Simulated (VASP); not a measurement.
# V (Im-3m) in VASP: relaxation of cell and atoms with LDA

Aim: the relaxation of cell and atoms of V with LDA.

Everything below comes from runs of VASP 6.6.1. Logs are shortened: lines on timing, memory, paths and dates and some standing lists are left out, and cuts for length are marked.

### Step 1. The cell of the first run

Symmetry: Im-3m, No. 229, cubic system. Conventional cell: a = 2.927 Å, b = 2.927 Å, c = 2.927 Å, α = 90.00°, β = 90.00°, γ = 90.00°. Within 3.3 Å of V (site symmetry m-3m) lie 14 V at 2.54 to 2.93 Å.

### Step 2. Relaxation of cell and atoms, LDA

Contents of INCAR:

```
ALGO = Normal ; EDIFF = 1E-7
EDIFFG = -0.005 ; ENCUT = 500
GGA = CA ; GGA_COMPAT = F
IBRION = 2 ; ISIF = 3
ISMEAR = -1 ; LASPH = T
LCHARG = F ; LREAL = F
LWAVE = F ; NELM = 120
NELMIN = 4 ; NSW = 60
PREC = Accurate ; SIGMA = 0.1
```

Contents of KPOINTS:

```
k-points
0
Gamma
  21 21 21
```

Contents of POSCAR:

```
V
1.0
   -1.4636444885      1.4636444885      1.4636444885
    1.4636444885     -1.4636444885      1.4636444885
    1.4636444885      1.4636444885     -1.4636444885
V
1
Direct
    0.0000000000      0.0000000000      0.0000000000
```

Potentials or basis: VASP PAW LDA potentials, release 64 (V_sv).

The run is started by

```bash
$ cat potpaw_LDA.64/V_sv/POTCAR > POTCAR
$ mpirun -np 1 vasp_std > vasp.out
```

OUTCAR:

```text
EDIFF = 1E-7
   EDIFFG = -0.005
   ENCUT = 500
   GGA = CA
   IBRION = 2
   ISIF = 3
   ISMEAR = -1
   LASPH = T
   LREAL = F
   NELM = 120
   NELMIN = 4
   NSW = 60
   PREC = Accurate

 ion  position               nearest neighbor table
   1  0.000  0.000  0.000-

  LATTYP: Found a body centered cubic cell.
 ALAT       =     2.9272889770

  Lattice vectors:

 A1 = (  -1.4636444885,   1.4636444885,   1.4636444885)
 A2 = (   1.4636444885,  -1.4636444885,   1.4636444885)
 A3 = (   1.4636444885,   1.4636444885,  -1.4636444885)

Analysis of symmetry for initial positions (statically):
=====================================================================
 Subroutine PRICEL returns:
 Original cell was already a primitive cell.

 Routine SETGRP: Setting up the symmetry group for a
 body centered cubic supercell.

 Subroutine GETGRP returns: Found 48 space group operations
 (whereof 48 operations were pure point group operations)
 out of a pool of 48 trial point group operations.

The static configuration has the point symmetry O_h .

Analysis of symmetry for dynamics (positions and initial velocities):
=====================================================================
 Subroutine PRICEL returns:
 Original cell was already a primitive cell.

 Routine SETGRP: Setting up the symmetry group for a
 body centered cubic supercell.

 Subroutine GETGRP returns: Found 48 space group operations
 (whereof 48 operations were pure point group operations)
 out of a pool of 48 trial point group operations.

The dynamic configuration has the point symmetry O_h .

 Subroutine INISYM returns: Found 48 space group operations
 (whereof 48 operations are pure point group operations),
 and found     1 'primitive' translations

----------------------------------------------------------------------------------------

                                     Primitive cell

  volume of cell :      12.5420

  direct lattice vectors                    reciprocal lattice vectors
    -1.463644488  1.463644488  1.463644488     0.000000000  0.341613010  0.341613010
     1.463644488 -1.463644488  1.463644488     0.341613010  0.000000000  0.341613010
     1.463644488  1.463644488 -1.463644488     0.341613010  0.341613010  0.000000000

  length of vectors
     2.535106618  2.535106618  2.535106618     0.483113753  0.483113753  0.483113753

  position of ions in fractional coordinates (direct lattice)
     0.000000000  0.000000000  0.000000000

  ion indices of the primitive-cell ions
   primitive index   ion index
                 1           1

----------------------------------------------------------------------------------------

 KPOINTS: k-points

Automatic generation of k-mesh.
 Grid dimensions read from file:
 generate k-points for:   21   21   21

 Generating k-lattice:

  Cartesian coordinates                     Fractional coordinates (reciprocal lattice)
     0.000000000  0.016267286  0.016267286     0.047619048  0.000000000  0.000000000
     0.016267286  0.000000000  0.016267286     0.000000000  0.047619048  0.000000000
     0.016267286  0.016267286  0.000000000     0.000000000  0.000000000  0.047619048

  Length of vectors
     0.023005417  0.023005417  0.023005417

  Shift w.r.t. Gamma in fractional coordinates (k-lattice)
     0.000000000  0.000000000  0.000000000

 Subroutine IBZKPT returns following result:
 ===========================================

 Found    286 irreducible k-points:

 Following reciprocal coordinates:
            Coordinates               Weight
  0.000000  0.000000  0.000000      1.000000
  0.047619  0.000000  0.000000     12.000000
  0.095238  0.000000  0.000000     12.000000
  0.142857  0.000000  0.000000     12.000000
  0.190476  0.000000  0.000000     12.000000
  0.238095  0.000000  0.000000     12.000000
[... 16 lines left out ...]
  0.142857  0.095238  0.000000     48.000000
  0.190476  0.095238  0.000000     48.000000
 [... further k-points ...]
   k-points           NKPTS =    286   k-points in BZ     NKDIM =    286   number of bands    NBANDS=     10
   number of dos      NEDOS =    301   number of ions     NIONS =      1
   total plane-waves  NPLWV =   5832
   dimension x,y,z NGX =    18 NGY =   18 NGZ =   18
   dimension x,y,z NGXF=    36 NGYF=   36 NGZF=   36
   ions per type =               1
   NGX,Y,Z   is equivalent  to a cutoff of  11.80, 11.80, 11.80 a.u.
   NGXF,Y,Z  is equivalent  to a cutoff of  23.61, 23.61, 23.61 a.u.
 SYSTEM =  unknown system
   PREC   = accura    normal or accurate (medium, high low for compatibility)
   ISTART =      0    job   : 0-new  1-cont  2-samecut
   ICHARG =      2    charge: 1-file 2-atom 10-const
   ISPIN  =      1    spin polarized calculation?
   LNONCOLLINEAR =      F non collinear calculations
   LSORBIT =      F    spin-orbit coupling
   LASPH  =      T    aspherical Exc in radial PAW
   ENCUT  =  500.0 eV  36.75 Ry    6.06 a.u.   4.62  4.62  4.62*2*pi/ulx,y,z
   NELM   =    120;   NELMIN=  4; NELMDL= -5     # of ELM steps
   EDIFF  = 0.1E-06   stopping-criterion for ELM
   LREAL  =      F    real-space projection
   EDIFFG = -.5E-02   stopping-criterion for IOM
   NSW    =     60    number of steps for IOM
   IBRION =      2    ionic relax: 0-MD 1-quasi-New 2-CG
   NFREE  =      1    steps in history (QN), initial steepest desc. (CG)
   ISIF   =      3    stress and relaxation
   ISYM   =      2    0-nonsym 1-usesym 2-fastsym
   POTIM  = 0.5000    time-step for ionic-motion
   TEBEG  =    0.0;   TEEND  =   0.0 temperature during run
   PSTRESS=    0.0 pullay stress
   NELECT =      13.0000    total number of electrons
   NUPDOWN=      -1.0000    fix difference up-down
   EMIN   =  10.00;   EMAX   =-10.00  energy-range for DOS
   EFERMI =   0.00;   METHOD = LEGACY
   ISMEAR =    -1;   SIGMA  =   0.10  broadening in eV -4-tet -1-fermi 0-gaus
   EFERMI_NEDOS =   21; number of points for ismear=-14 and -15
   IALGO  =     38    algorithm
   IMIX   =      4    mixing-type and parameters
     AMIX     =   0.40;   BMIX     =  1.00
     AMIX_MAG =   1.60;   BMIX_MAG =  1.00
  volume/ion in A,a.u.               =      12.54        84.64
  Fermi-wavevector in a.u.,A,eV,Ry     =   1.656788  3.130876 37.347277  2.744947
  Thomas-Fermi vector in A             =   2.744653
   LORBIT       =      0    0 simple, 1 ext, 2 COOP (PROOUT), +10 PAW based schemes
   GGA     = CA    functional components
   LHFCALC =     F    Hartree Fock is set to
   AEXX    =    0.0000 exact exchange contribution
   IVDW    =     0    specifies the selected vdW correction
   LEPSILON=     F    determine dielectric tensor
   LRPA    =     F    only Hartree local field effects (RPA)
 conjugate gradient relaxation of ions
 non-spin polarized calculation
  energy-cutoff  :      500.00
  volume of cell :       12.54
 maximum number of plane-waves:       331
   NGX =  9   NGY =  9   NGZ =  9

--------------------------------------- Ionic step        1  -------------------------------------------

 number of electron      13.0000013 magnetization

 Free energy of the ion-electron system (eV)
  ---------------------------------------------------
  ext. energy  EPLUGINS =         0.00000000
  ---------------------------------------------------
  free energy    TOTEN  =        -9.97612671 eV

  energy without entropy =       -9.92304546  energy(sigma->0) =       -9.94958609

------------------------ aborting loop because EDIFF is reached ----------------------------------------

  FORCE on cell =-STRESS in cart. coord.  units (eV):
  Direction    XX          YY          ZZ          XY          YZ          ZX
  --------------------------------------------------------------------------------------
  -------------------------------------------------------------------------------------
  Total        0.0374897      0.0374897      0.0374897      0.0000000     -0.0000000      0.0000000
  in kB        4.7891234      4.7891234      4.7891234      0.0000000     -0.0000000      0.0000000
  external PRESSURE =       4.7891234 kB  Pullay stress =       0.0000000 kB
[... 55 lines left out ...]
  energy  without entropy=       -9.9227383250  energy(sigma->0) =       -9.94941890

--------------------------------------- Ionic step        3  -------------------------------------------

 number of electron      13.0000013 magnetization

 Free energy of the ion-electron system (eV)
  ---------------------------------------------------
  ext. energy  EPLUGINS =         0.00000000
  ---------------------------------------------------
  free energy    TOTEN  =        -9.97617502 eV

  energy without entropy =       -9.92296657  energy(sigma->0) =       -9.94957079

 E-fermi :  10.3929     XC(G=0): -13.6093

 val. band max:       10.3870124503   @ k =  -0.4286  -0.4286   0.1905
 cond. band min:      10.3929515190   @ k =  -0.4286   0.4286   0.1905
 fundamental gap:      0.0059390687
 Fermi energy:        10.3928587023

 k-point     1 :       0.0000    0.0000    0.0000
  band No.  band energies     occupation
      1     -52.5144      2.00000
      2     -26.0887      2.00000
      3     -26.0887      2.00000
      4     -26.0887      2.00000
      5       3.7240      2.00000
      6      10.7726      0.04388
      7      10.7726      0.04388
      8      10.7726      0.04388
      9      12.9484      0.00000
     10      12.9484      0.00000
[... 287 lines left out ...]
 k-point    24 :       0.1905    0.0952    0.0000
  band No.  band energies     occupation
      1     -52.3772      2.00000
      2     -26.6692      2.00000
      3     -26.2568      2.00000
      4     -26.1270      2.00000
      5       6.0388      2.00000
      6       9.9196      1.98254
      7      10.1356      1.85820
      8      12.4258      0.00000
      9      12.7231      0.00000
     10      13.1957      0.00000

 [... further k-points ...]
[... 5 lines left out ...]
  --------------------------------------------------------------------------------------
  -------------------------------------------------------------------------------------
  Total        0.0008022      0.0008022      0.0008022      0.0000000      0.0000000     -0.0000000
  in kB        0.1022256      0.1022256      0.1022256      0.0000000      0.0000000     -0.0000000
  external PRESSURE =       0.1022256 kB  Pullay stress =       0.0000000 kB
[... 16 lines left out ...]
  FREE ENERGIE OF THE ION-ELECTRON SYSTEM (eV)
  ---------------------------------------------------
  free  energy   TOTEN  =        -9.9761750151 eV

  energy  without entropy=       -9.9229665673  energy(sigma->0) =       -9.94957079

 reached required accuracy - stopping structural energy minimisation
```

It took 35 s on 1 thread of Intel Xeon (Emerald Rapids), shared host; peak memory 0.14 GiB.

What came out:

```
Free energy                           : -9.9762 eV
Relaxed volume                        : 12.57 Å³/atom
Relaxed cell                          : a = 2.537 Å, b = 2.537 Å, c = 2.537 Å, α = 109.47°, β = 109.47°, γ = 109.47°
Space group after relaxing (to 0.1 Å) : Im-3m (No. 229)
Energy gained by relaxing             : 0.0 meV/atom
Ionic steps                           : 3
Pressure after relaxing               : 0.0 GPa
Band gap on the k mesh                : zero (an odd number of electrons rules out a gap without spin polarisation)
```

Final structure:
```
CELL_PARAMETERS angstrom
-1.46484 1.46484 1.46484
1.46484 -1.46484 1.46484
1.46484 1.46484 -1.46484
ATOMIC_POSITIONS crystal
V 0.00000 0.00000 0.00000
```

Levels at points of the mesh, in eV from the Fermi level:
| k point | band 3 | band 4 | band 5 | band 6 | band 7 | band 8 | band 9 | band 10 |
| --- | --- | --- | --- | --- | --- | --- | --- | --- |
| (0.00, 0.00, 0.00) | -36.48 | -36.48 | -6.67 | 0.38 | 0.38 | 0.38 | 2.56 | 2.56 |
